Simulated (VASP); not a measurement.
# AlN (I4/mmm) in VASP: single point with HSE06

Aim: the single point of AlN with HSE06.

All numbers are computed with VASP 6.6.1; they aren't measurements. Logs are shortened: lines on timing, memory, paths and dates and some standing lists are left out, and cuts for length are marked.

## (1) The cell of the first run

The structure is tetragonal, space group I4/mmm (No. 139). Conventional cell: a = 2.912 Å, b = 2.912 Å, c = 3.979 Å, α = 90.00°, β = 90.00°, γ = 90.00°. Within 2.6 Å of Al (site symmetry 4/mmm) lie 6 N at 1.99 to 2.06 Å. Within 2.6 Å of N (site symmetry 4/mmm) lie 6 Al at 1.99 to 2.06 Å.

## (2) Single point, HSE06 (epitaxial xy strain +2.0%)

POSCAR reads:

```
AlN
1.0
    0.0000000000      2.0592458212      1.9894038838
    2.0592458212      0.0000000000      1.9894038838
    2.0592458212      2.0592458212      0.0000000000
Al N
1 1
Direct
    0.0000000000      0.0000000000      0.0000000000
    0.5000000000      0.5000000000      0.5000000000
```

INCAR.step1 reads:

```
PREC = Accurate
ENCUT = 520
EDIFF = 1E-5
ISMEAR = 0
SIGMA = 0.01
LREAL = False
LASPH = True
NELM = 100
ALGO = Normal
ISIF = 2
LWAVE = True
NBANDS = 11
GGA = PE
```

INCAR.step2 reads:

```
PREC = Accurate
ENCUT = 520
EDIFF = 1E-6
ISMEAR = 0
SIGMA = 0.01
LREAL = False
LASPH = True
NELM = 100
ALGO = Normal
ISIF = 2
LWAVE = False
LCHARG = True
GGA = PE
LHFCALC = True
HFSCREEN = 0.2079
PRECFOCK = Normal
LELF = True
LVHAR = True
NBANDS = 11
ISTART = 1
```

KPOINTS reads:

```
Automatic mesh
0
Gamma
  8 8 8
```

Potentials or basis: VASP PAW PBE potentials, release 64 (Al, N).

Run with:

```
cat potpaw_PBE.64/Al/POTCAR potpaw_PBE.64/N/POTCAR > POTCAR
cp INCAR.step1 INCAR
mpirun -np 1 vasp_std > vasp.out
cp INCAR.step2 INCAR
mpirun -np 1 vasp_std > vasp.out
```

OUTCAR:

```text
PREC = Accurate
   ENCUT = 520
   EDIFF = 1E-6
   ISMEAR = 0
   LREAL = False
   LASPH = True
   NELM = 100
   ISIF = 2
   GGA = PE
   LHFCALC = True
   HFSCREEN = 0.2079
   PRECFOCK = Normal
   ISTART = 1

 ion  position               nearest neighbor table
   1  0.000  0.000  0.000-   2 1.99   2 1.99   2 2.06   2 2.06   2 2.06   2 2.06
   2  0.500  0.500  0.500-   1 1.99   1 1.99   1 2.06   1 2.06   1 2.06   1 2.06

  LATTYP: Found a body centered tetragonal cell.
 ALAT       =     2.9122133686
 C/A-ratio  =     1.3662487133

  Lattice vectors:

 A1 = (   0.0000000000,  -2.0592458212,  -1.9894038838)
 A2 = (   0.0000000000,   2.0592458212,  -1.9894038838)
 A3 = (   2.0592458212,   0.0000000000,   1.9894038838)

Analysis of symmetry for initial positions (statically):
=====================================================================
 Subroutine PRICEL returns:
 Original cell was already a primitive cell.

 Routine SETGRP: Setting up the symmetry group for a
 body centered tetragonal supercell.

 Subroutine GETGRP returns: Found 16 space group operations
 (whereof 16 operations were pure point group operations)
 out of a pool of 16 trial point group operations.

The static configuration has the point symmetry D_4h.

Analysis of symmetry for dynamics (positions and initial velocities):
=====================================================================
 Subroutine PRICEL returns:
 Original cell was already a primitive cell.

 Routine SETGRP: Setting up the symmetry group for a
 body centered tetragonal supercell.

 Subroutine GETGRP returns: Found 16 space group operations
 (whereof 16 operations were pure point group operations)
 out of a pool of 16 trial point group operations.

The dynamic configuration has the point symmetry D_4h.

 Subroutine INISYM returns: Found 16 space group operations
 (whereof 16 operations are pure point group operations),
 and found     1 'primitive' translations

----------------------------------------------------------------------------------------

                                     Primitive cell

  volume of cell :      16.8721

  direct lattice vectors                    reciprocal lattice vectors
     0.000000000  2.059245821  1.989403884    -0.242807340  0.242807340  0.251331569
     2.059245821  0.000000000  1.989403884     0.242807340 -0.242807340  0.251331569
     2.059245821  2.059245821  0.000000000     0.242807340  0.242807340 -0.251331569

  length of vectors
     2.863253598  2.863253598  2.912213369     0.425533038  0.425533038  0.425533038

  position of ions in fractional coordinates (direct lattice)
     0.000000000  0.000000000  0.000000000
     0.500000000  0.500000000  0.500000000

  ion indices of the primitive-cell ions
   primitive index   ion index
                 1           1
                 2           2

----------------------------------------------------------------------------------------

 KPOINTS: Automatic mesh

Automatic generation of k-mesh.
 Grid dimensions read from file:
 generate k-points for:    8    8    8

 Generating k-lattice:

  Cartesian coordinates                     Fractional coordinates (reciprocal lattice)
    -0.030350917  0.030350917  0.031416446     0.125000000  0.000000000  0.000000000
     0.030350917 -0.030350917  0.031416446     0.000000000  0.125000000  0.000000000
     0.030350917  0.030350917 -0.031416446     0.000000000  0.000000000  0.125000000

  Length of vectors
     0.053191630  0.053191630  0.053191630

  Shift w.r.t. Gamma in fractional coordinates (k-lattice)
     0.000000000  0.000000000  0.000000000

 Subroutine IBZKPT returns following result:
 ===========================================

 Found     59 irreducible k-points:

 Following reciprocal coordinates:
            Coordinates               Weight
  0.000000  0.000000  0.000000      1.000000
  0.125000 -0.000000  0.000000      8.000000
  0.250000 -0.000000  0.000000      8.000000
  0.375000 -0.000000  0.000000      8.000000
  0.500000 -0.000000  0.000000      4.000000
  0.125000  0.125000  0.000000      2.000000
[... 16 lines left out ...]
  0.250000 -0.000000  0.125000     16.000000
  0.375000  0.000000  0.125000     16.000000
 [... further k-points ...]
   k-points           NKPTS =     59   k-points in BZ     NKDIM =    512   number of bands    NBANDS=     11
   number of dos      NEDOS =    301   number of ions     NIONS =      2
   total plane-waves  NPLWV =  13824
   dimension x,y,z NGX =    24 NGY =   24 NGZ =   24
   dimension x,y,z NGXF=    48 NGYF=   48 NGZF=   48
   ions per type =               1   1
   NGX,Y,Z   is equivalent  to a cutoff of  13.93, 13.93, 13.70 a.u.
   NGXF,Y,Z  is equivalent  to a cutoff of  27.87, 27.87, 27.40 a.u.
 SYSTEM =  unknown system
   PREC   = accura    normal or accurate (medium, high low for compatibility)
   ISTART =      1    job   : 0-new  1-cont  2-samecut
   ICHARG =      0    charge: 1-file 2-atom 10-const
   ISPIN  =      1    spin polarized calculation?
   LNONCOLLINEAR =      F non collinear calculations
   LSORBIT =      F    spin-orbit coupling
   LASPH  =      T    aspherical Exc in radial PAW
   ENCUT  =  520.0 eV  38.22 Ry    6.18 a.u.   5.32  5.32  5.41*2*pi/ulx,y,z
   NELM   =    100;   NELMIN=  2; NELMDL=  0     # of ELM steps
   EDIFF  = 0.1E-05   stopping-criterion for ELM
   LREAL  =      F    real-space projection
   EDIFFG = 0.1E-04   stopping-criterion for IOM
   NSW    =      0    number of steps for IOM
   IBRION =     -1    ionic relax: 0-MD 1-quasi-New 2-CG
   NFREE  =      0    steps in history (QN), initial steepest desc. (CG)
   ISIF   =      2    stress and relaxation
   ISYM   =      3    0-nonsym 1-usesym 2-fastsym
   POTIM  = 0.5000    time-step for ionic-motion
   TEBEG  =    0.0;   TEEND  =   0.0 temperature during run
   PSTRESS=    0.0 pullay stress
   NELECT =       8.0000    total number of electrons
   NUPDOWN=      -1.0000    fix difference up-down
   EMIN   =  10.00;   EMAX   =-10.00  energy-range for DOS
   EFERMI =   0.00;   METHOD = LEGACY
   ISMEAR =     0;   SIGMA  =   0.01  broadening in eV -4-tet -1-fermi 0-gaus
   EFERMI_NEDOS =   21; number of points for ismear=-14 and -15
   IALGO  =     38    algorithm
   IMIX   =      1    mixing-type and parameters
     AMIX     =   0.40;   BMIX     =  1.00
     AMIX_MAG =   1.60;   BMIX_MAG =  1.00
  volume/ion in A,a.u.               =       8.44        56.93
  Fermi-wavevector in a.u.,A,eV,Ry     =   1.276581  2.412388 22.172858  1.629659
  Thomas-Fermi vector in A             =   2.409229
   LORBIT       =      0    0 simple, 1 ext, 2 COOP (PROOUT), +10 PAW based schemes
   GGA     = PE    functional components
   LHFCALC =     T    Hartree Fock is set to
   PRECFOCK=normal    Normal, Fast or Accurate (Low or Medium for compatibility)
   ENCUT4O =  -1.0   cutoff for four orbital integrals eV
   NKREDX  =     1    reduce k-point grid by
   NKREDY  =     1    reduce k-point grid by
   NKREDZ  =     1    reduce k-point grid by
   AEXX    =    0.2500 exact exchange contribution
   HFSCREEN=    0.2079 screening length (either q_TF or 0.3 A-1)
   HFSCREENC=   0.2079 screening length for correlation (either q_TF or 0.3 A-1)
   ENCUTFOCK=  -1.0 apply spherical cutoff to Coloumb kernel
   IVDW    =     0    specifies the selected vdW correction
   LEPSILON=     F    determine dielectric tensor
   LRPA    =     F    only Hartree local field effects (RPA)
 non-spin polarized calculation
 Gauss-broadening in eV      SIGMA  =   0.01
  energy-cutoff  :      520.00
  volume of cell :       16.87
 maximum number of plane-waves:       471
 NGX is ok and might be reduce to    24

 number of electron       8.0000000 magnetization

 Free energy of the ion-electron system (eV)
  ---------------------------------------------------
  ext. energy  EPLUGINS =         0.00000000
  ---------------------------------------------------
  free energy    TOTEN  =       -17.11133169 eV

  energy without entropy =      -17.11133169  energy(sigma->0) =      -17.11133169

 E-fermi :   9.0281     XC(G=0):  -9.9803

 val. band max:        8.9439087268   @ k =   0.0000   0.0000   0.0000
 cond. band min:      14.4009141140   @ k =   0.5000   0.5000   0.0000
 fundamental gap:      5.4570053873
 Fermi energy:         9.0280919316

 k-point     1 :       0.0000    0.0000    0.0000
  band No.  band energies     occupation
      1     -10.1854      2.00000
      2       8.6320      2.00000
      3       8.9439      2.00000
      4       8.9439      2.00000
      5      15.6951      0.00000
      6      22.4275      0.00000
      7      22.4275      0.00000
      8      22.8898      0.00000
      9      27.7099      0.00000
     10      27.8002      0.00000
     11      28.9304      0.00000

 k-point     2 :       0.1250   -0.0000    0.0000
  band No.  band energies     occupation
      1      -9.8495      2.00000
      2       7.2296      2.00000
      3       8.5894      2.00000
      4       8.7213      2.00000
      5      16.6186      0.00000
      6      21.3733      0.00000
      7      22.8134      0.00000
      8      23.1902      0.00000
      9      25.9470      0.00000
     10      26.7218      0.00000
     11      28.7453      0.00000

 k-point     3 :       0.2500   -0.0000    0.0000
  band No.  band energies     occupation
      1      -8.8964      2.00000
      2       4.1858      2.00000
      3       8.2204      2.00000
      4       8.2392      2.00000
      5      17.0007      0.00000
      6      21.5873      0.00000
      7      22.2830      0.00000
      8      23.0854      0.00000
      9      26.6640      0.00000
     10      26.7547      0.00000
     11      27.7785      0.00000

 k-point     4 :       0.3750   -0.0000    0.0000
  band No.  band energies     occupation
      1      -7.5819      2.00000
      2       1.3191      2.00000
      3       7.8176      2.00000
      4       7.8993      2.00000
      5      16.4410      0.00000
      6      21.2496      0.00000
      7      22.1104      0.00000
      8      23.2590      0.00000
      9      26.8274      0.00000
     10      29.4557      0.00000
     11      29.5122      0.00000

 k-point     5 :       0.5000   -0.0000    0.0000
  band No.  band energies     occupation
      1      -6.7996      2.00000
      2      -0.0181      2.00000
      3       7.6568      2.00000
      4       7.7760      2.00000
      5      16.1929      0.00000
      6      20.8612      0.00000
      7      21.7274      0.00000
      8      24.0079      0.00000
      9      26.6269      0.00000
     10      31.4449      0.00000
     11      31.5309      0.00000
[... 211 lines left out ...]
 k-point    21 :       0.5000    0.5000    0.0000
  band No.  band energies     occupation
      1      -5.5869      2.00000
      2       1.0766      2.00000
      3       5.6750      2.00000
      4       5.6750      2.00000
      5      14.4009      0.00000
      6      15.2536      0.00000
      7      25.0928      0.00000
      8      27.7447      0.00000
      9      27.7447      0.00000
     10      33.9333      0.00000
     11      37.2407      0.00000

 k-point    22 :       0.1250    0.0000    0.1250
  band No.  band energies     occupation
      1      -9.7499      2.00000
      2       7.4644      2.00000
      3       8.0574      2.00000
      4       8.4192      2.00000
      5      17.0830      0.00000
      6      20.3507      0.00000
      7      23.5272      0.00000
      8      23.6475      0.00000
      9      23.6817      0.00000
     10      29.1530      0.00000
     11      29.9117      0.00000

 k-point    23 :       0.2500   -0.0000    0.1250
  band No.  band energies     occupation
      1      -9.0143      2.00000
      2       5.1757      2.00000
      3       7.6693      2.00000
      4       7.9045      2.00000
      5      17.9477      0.00000
      6      19.8280      0.00000
      7      21.5390      0.00000
      8      24.0598      0.00000
      9      25.1381      0.00000
     10      28.7025      0.00000
     11      30.1690      0.00000

 k-point    24 :       0.3750    0.0000    0.1250
  band No.  band energies     occupation
      1      -7.8074      2.00000
      2       2.3907      2.00000
      3       7.1169      2.00000
      4       7.4366      2.00000
      5      17.5374      0.00000
      6      20.2384      0.00000
      7      21.7652      0.00000
      8      23.2152      0.00000
      9      27.1321      0.00000
     10      29.4613      0.00000
     11      30.5669      0.00000

 [... further k-points ...]

------------------------ aborting loop because EDIFF is reached ----------------------------------------

  FORCE on cell =-STRESS in cart. coord.  units (eV):
  Direction    XX          YY          ZZ          XY          YZ          ZX
  --------------------------------------------------------------------------------------
  -------------------------------------------------------------------------------------
  Total       -1.0898266     -1.0898266     -0.1544627      0.0000000     -0.0000000     -0.0000000
  in kB     -103.4900595   -103.4900595    -14.6677952      0.0000000     -0.0000000     -0.0000000
  external PRESSURE =     -73.8826381 kB  Pullay stress =       0.0000000 kB

 VOLUME and BASIS-vectors are now :
 -----------------------------------------------------------------------------
  energy-cutoff  :      520.00
  volume of cell :       16.87
      direct lattice vectors                 reciprocal lattice vectors
     0.000000000  2.059245821  1.989403884    -0.242807340  0.242807340  0.251331569
     2.059245821  0.000000000  1.989403884     0.242807340 -0.242807340  0.251331569
     2.059245821  2.059245821  0.000000000     0.242807340  0.242807340 -0.251331569

 POSITION                                       TOTAL-FORCE (eV/Angst)
 -----------------------------------------------------------------------------------
      0.00000      0.00000      0.00000         0.000000      0.000000      0.000000
      2.05925      2.05925      1.98940         0.000000      0.000000     -0.000000
 -----------------------------------------------------------------------------------
    total drift:                               -0.000001      0.000001      0.000000

  FREE ENERGIE OF THE ION-ELECTRON SYSTEM (eV)
  ---------------------------------------------------
  free  energy   TOTEN  =       -17.1113316939 eV

  energy  without entropy=      -17.1113316939  energy(sigma->0) =      -17.11133169
```

It took 1.7 h on 1 thread of AMD EPYC, shared host; peak memory 0.22 GiB.

What came out:

```yaml
Free_energy: -17.1113 eV
Pressure: -7.4 GPa
Band_gap_on_the_k_mesh: 5.46 eV (least direct gap 6.75 eV)
```

Caveat: the cell differs from its parent crystal (epitaxial xy strain +2.0%); the stress differs along the axes, from -10 to -1 GPa; the structure was generated, so it needn't be the stable form of AlN; the PAW data sets were made with another functional, which shifts forces and pressure a little. A k mesh can miss the band edges.
